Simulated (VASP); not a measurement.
# C3N4 (R3m) in VASP: a series of runs, part 2 of 2

VASP 6.6.1. The steps go on from the part before.

### Step 3. Single point, PBEsol (9.23 Å³/atom)

This run uses another cell than the first one, of 9.23 Å³/atom.

INCAR

```
ALGO = Normal ; EDIFF = 1E-6
ENCUT = 520 ; GGA = PS
ISIF = 2 ; ISMEAR = 0
LASPH = True ; LCHARG = True
LELF = True ; LREAL = False
LVHAR = True ; LWAVE = False
NBANDS = 25 ; NELM = 80
PREC = Accurate ; SIGMA = 0.02
```

KPOINTS

```
k-points
0
Gamma
  6 6 6
```

POSCAR

```
C3N4
1.0
    2.3767023830      1.3721897606      3.3015839282
   -2.3767023830      1.3721897606      3.3015839282
    0.0000000000     -2.7443795212      3.3015839282
C N
3 4
Direct
    0.4903464954      0.4903464954      0.0187952129
    0.4903464954      0.0187952129      0.4903464954
    0.0187952129      0.4903464954      0.4903464954
    0.6605790857      0.1696634491      0.1696634491
    0.1696634491      0.1696634491      0.6605790857
    0.6656048123      0.6656048123      0.6656048123
    0.1696634491      0.6605790857      0.1696634491
```

Potentials or basis: VASP PAW PBE potentials, release 64 (C, N).

Started as:

```sh
$ cat potpaw_PBE.64/C/POTCAR potpaw_PBE.64/N/POTCAR > POTCAR
$ mpirun -np 1 vasp_std > vasp.out
```

Run time: 24 s. Hardware: 1 thread of AMD EPYC 9R45 (Zen 5), shared host; peak memory 0.16 GiB.

Results (log left out):

| Item | Value |
| --- | --- |
| Free energy | -61.5745 eV |
| Pressure | 1.1 GPa |
| Largest force | 0.098 eV/Å |
| Band gap on the k mesh | 1.20 eV |

Forces in eV/Å, atoms in the order of the input:
```
C    0.000  0.098  0.000
C    0.085 -0.049  0.000
C   -0.085 -0.049  0.000
N    0.055  0.032  0.000
N    0.000 -0.063  0.000
N    0.000  0.000 -0.002
N   -0.055  0.032  0.000
```

Stress tensor (GPa, compression positive):
```
1.54 0.00 0.00
0.00 1.54 0.00
0.00 0.00 0.11
```

Levels at points of the mesh, in eV from the valence-band top:
```csv
k point,band 12,band 13,band 14,band 15,band 16,band 17,band 18,band 19,band 20,band 21
"(0.00, 0.00, 0.00)",-4.09,-4.09,-3.04,0.00,0.00,1.20,1.20,4.13,6.39,6.47
"(0.50, 0.00, 0.00)",-4.57,-4.43,-3.16,-2.54,-0.46,2.50,3.61,6.04,6.58,7.43
"(0.50, 0.50, 0.00)",-4.45,-3.50,-3.15,-2.13,-0.48,2.06,3.89,6.64,6.90,8.89
"(0.50, 0.50, 0.50)",-3.52,-3.52,-2.58,-0.04,-0.04,1.71,1.71,6.23,6.84,6.84
```

Caveat: the PAW data sets were made with another functional, which shifts forces and pressure a little. A k mesh can miss the band edges.

### Step 4. Single point, PBEsol

This run uses another cell than the first one, of 9.51 Å³/atom.

INCAR

```
PREC = Accurate
ENCUT = 520
EDIFF = 1E-7
ISMEAR = 0
SIGMA = 0.02
LREAL = F
LASPH = T
NELM = 60
ALGO = Normal
ISIF = 2
LWAVE = F
LCHARG = F
GGA = PS
NBANDS = 25
```

KPOINTS

```
Automatic mesh
0
Gamma
  6 6 6
```

POSCAR

```
C3N4
1.0
    2.3778538778      1.3728545765      3.4003990364
   -2.3778538778      1.3728545765      3.4003990364
    0.0000000000     -2.7457091529      3.4003990364
C N
3 4
Direct
    0.4903063008      0.4903063008      0.0188554247
    0.4903063008      0.0188554247      0.4903063008
    0.0188554247      0.4903063008      0.4903063008
    0.6604506603      0.1696988423      0.1696988423
    0.1696988423      0.1696988423      0.6604506603
    0.6656826288      0.6656826288      0.6656826288
    0.1696988423      0.6604506603      0.1696988423
```

Started as:

```sh
$ cat potpaw_PBE.64/C/POTCAR potpaw_PBE.64/N/POTCAR > POTCAR
$ mpirun -np 1 vasp_std > vasp.out
```

It took 37 s on 1 thread of AMD EPYC 9R45 (Zen 5), shared host; peak memory 0.18 GiB.

It converged, with:

- Free energy: -61.5765 eV
- Pressure: 0.7 GPa
- Largest force: 0.098 eV/Å
- Band gap on the k mesh: 1.24 eV

Forces on the atoms (eV/Å):
```
C    0.000  0.098  0.000
C    0.085 -0.049  0.000
C   -0.085 -0.049  0.000
N    0.055  0.032  0.000
N    0.000 -0.064  0.000
N    0.000  0.000 -0.001
N   -0.055  0.032  0.000
```

Stress tensor (GPa, compression positive):
```
 1.11  0.00  0.00
 0.00  1.11  0.00
 0.00  0.00 -0.23
```

Levels at points of the mesh, in eV from the valence-band top:
```tsv
k point	band 13	band 14	band 15	band 16	band 17	band 18	band 19	band 20
(0.00, 0.00, 0.00)	-4.03	-2.99	0.00	0.00	1.24	1.24	3.96	6.36
(0.50, 0.00, 0.00)	-4.42	-3.15	-2.51	-0.46	2.47	3.62	5.93	6.59
(0.50, 0.50, 0.00)	-3.58	-3.14	-2.16	-0.48	2.11	3.87	6.60	6.85
(0.50, 0.50, 0.50)	-3.56	-2.61	-0.03	-0.03	1.68	1.68	6.19	6.81
```

Caveat: the PAW data sets were made with another functional, which shifts forces and pressure a little.

### Step 5. Single point, PBEsol (9.80 Å³/atom)

This run uses another cell than the first one, of 9.80 Å³/atom.

INCAR

```
SYSTEM = C3N4
  PREC = Accurate
  ENCUT = 520
  EDIFF = 1E-6
  ISMEAR = 0
  SIGMA = 0.02
  LREAL = .FALSE.
  LASPH = .TRUE.
  NELM = 60
  ALGO = Normal
  ISIF = 2
  LWAVE = .FALSE.
  LCHARG = .TRUE.
  GGA = PS
  LELF = .TRUE.
  LVHAR = .TRUE.
  NBANDS = 25
```

KPOINTS

```
regular mesh
0
G
  6 6 6
  0 0 0
```

POSCAR

```
C3N4
1.0
    2.3786075442      1.3732897060      3.5001918678
   -2.3786075442      1.3732897060      3.5001918678
    0.0000000000     -2.7465794119      3.5001918678
C N
3 4
Direct
    0.4902803346      0.4902803346      0.0188847455
    0.4902803346      0.0188847455      0.4902803346
    0.0188847455      0.4902803346      0.4902803346
    0.6603705134      0.1697061268      0.1697061268
    0.1697061268      0.1697061268      0.6603705134
    0.6657708185      0.6657708185      0.6657708185
    0.1697061268      0.6603705134      0.1697061268
```

Started as:

```sh
$ cat potpaw_PBE.64/C/POTCAR potpaw_PBE.64/N/POTCAR > POTCAR
$ mpirun -np 1 vasp_std > vasp.out
```

Wall time 36 s (1 thread of AMD EPYC 9R45 (Zen 5), shared host); peak memory 0.18 GiB.

Results (log left out):

```yaml
Free_energy: -61.5750 eV
Pressure: 0.4 GPa
Largest_force: 0.096 eV/Å
Band_gap_on_the_k_mesh: 1.27 eV
```

Forces in eV/Å, atoms in the order of the input:
```
C    0.000  0.096  0.000
C    0.083 -0.048  0.000
C   -0.083 -0.048  0.000
N    0.053  0.030  0.000
N    0.000 -0.061  0.000
N    0.000  0.000 -0.001
N   -0.053  0.030  0.000
```

Stress tensor (GPa, compression positive):
```
 0.83  0.00  0.00
 0.00  0.83  0.00
 0.00  0.00 -0.42
```

Levels at points of the mesh, in eV from the valence-band top:
```
           k point  band 14  band 15  band 16  band 17  band 18  band 19
(0.00, 0.00, 0.00)    -2.96     0.00     0.00     1.27     1.27     3.82
(0.50, 0.00, 0.00)    -3.14    -2.49    -0.45     2.44     3.63     5.83
(0.50, 0.50, 0.00)    -3.13    -2.19    -0.48     2.14     3.85     6.57
(0.50, 0.50, 0.50)    -2.64    -0.03    -0.03     1.66     1.66     6.17
```

Caveat: the PAW data sets were made with another functional, which shifts forces and pressure a little. A k mesh can miss the band edges.

### Step 6. Single point, PBEsol (10.09 Å³/atom)

This run uses another cell than the first one, of 10.09 Å³/atom.

INCAR

```
PREC = Accurate ; ENCUT = 520
EDIFF = 1E-7 ; ISMEAR = 0
SIGMA = 0.02 ; LREAL = F
LASPH = T ; NELM = 60
ALGO = Normal ; ISIF = 2
LWAVE = F ; LCHARG = T
GGA = PS ; LELF = T
LVHAR = T ; NBANDS = 25
```

KPOINTS

```
Automatic mesh
0
Gamma
  6 6 6
```

POSCAR

```
C3N4
1.0
    2.3789301088      1.3734759387      3.6011624254
   -2.3789301088      1.3734759387      3.6011624254
    0.0000000000     -2.7469518774      3.6011624254
C N
3 4
Direct
    0.4902610179      0.4902610179      0.0189023493
    0.4902610179      0.0189023493      0.4902610179
    0.0189023493      0.4902610179      0.4902610179
    0.6603187362      0.1696981826      0.1696981826
    0.1696981826      0.1696981826      0.6603187362
    0.6658595136      0.6658595136      0.6658595136
    0.1696981826      0.6603187362      0.1696981826
```

Potentials or basis: VASP PAW PBE potentials, release 64 (C, N).

Started as:

```sh
$ cat potpaw_PBE.64/C/POTCAR potpaw_PBE.64/N/POTCAR > POTCAR
$ mpirun -np 1 vasp_std > vasp.out
```

Wall time 40 s (1 thread of AMD EPYC 9R45 (Zen 5), shared host); peak memory 0.18 GiB.

Results (log left out):

- Free energy: -61.5717 eV
- Pressure: 0.3 GPa
- Largest force: 0.095 eV/Å
- Band gap on the k mesh: 1.30 eV

Forces on the atoms (eV/Å):
```
C    0.000  0.095  0.000
C    0.083 -0.048  0.000
C   -0.083 -0.048  0.000
N    0.053  0.030  0.000
N    0.000 -0.061  0.000
N    0.000  0.000 -0.001
N   -0.053  0.030  0.000
```

Stress tensor (GPa, compression positive):
```
 0.72  0.00  0.00
 0.00  0.72  0.00
 0.00  0.00 -0.50
```

Levels at points of the mesh, in eV from the valence-band top:
| k point | band 13 | band 14 | band 15 | band 16 | band 17 | band 18 | band 19 | band 20 |
| --- | --- | --- | --- | --- | --- | --- | --- | --- |
| (0.00, 0.00, 0.00) | -3.95 | -2.93 | 0.00 | 0.00 | 1.30 | 1.30 | 3.70 | 6.33 |
| (0.50, 0.00, 0.00) | -4.35 | -3.14 | -2.47 | -0.45 | 2.41 | 3.65 | 5.74 | 6.58 |
| (0.50, 0.50, 0.00) | -3.72 | -3.13 | -2.21 | -0.47 | 2.17 | 3.83 | 6.54 | 6.78 |
| (0.50, 0.50, 0.50) | -3.63 | -2.67 | -0.03 | -0.03 | 1.64 | 1.64 | 6.15 | 6.77 |

Caveat: the PAW data sets were made with another functional, which shifts forces and pressure a little. A k mesh can miss the band edges.

### Step 7. The runs side by side

```csv
cell,gap on the mesh (eV),pressure (GPa),largest force (eV/Å)
"a = 4.217 Å, angles 68.6°, 7 atoms, atomic positions A",1.16,1.7,0.10
"a = 4.293 Å, angles 67.2°, 7 atoms, atomic positions B",1.20,1.1,0.10
"a = 4.371 Å, angles 65.9°, 7 atoms, atomic positions C",1.24,0.7,0.10
"a = 4.449 Å, angles 64.6°, 7 atoms, atomic positions D",1.27,0.4,0.10
"a = 4.529 Å, angles 63.4°, 7 atoms, atomic positions E",1.30,0.3,0.10
```

Alike in all rows: task single point; level PBEsol; potentials or basis VASP PAW PBE potentials, release 64 (C, N); no spin polarisation; k mesh 6 × 6 × 6; cutoff (eV) 520; smearing gaussian 0.02 eV.

Caveats: the PAW data sets were made with another functional, which shifts forces and pressure a little.

Total energies depend on the potentials used, so only differences within one code and one set of settings carry meaning.
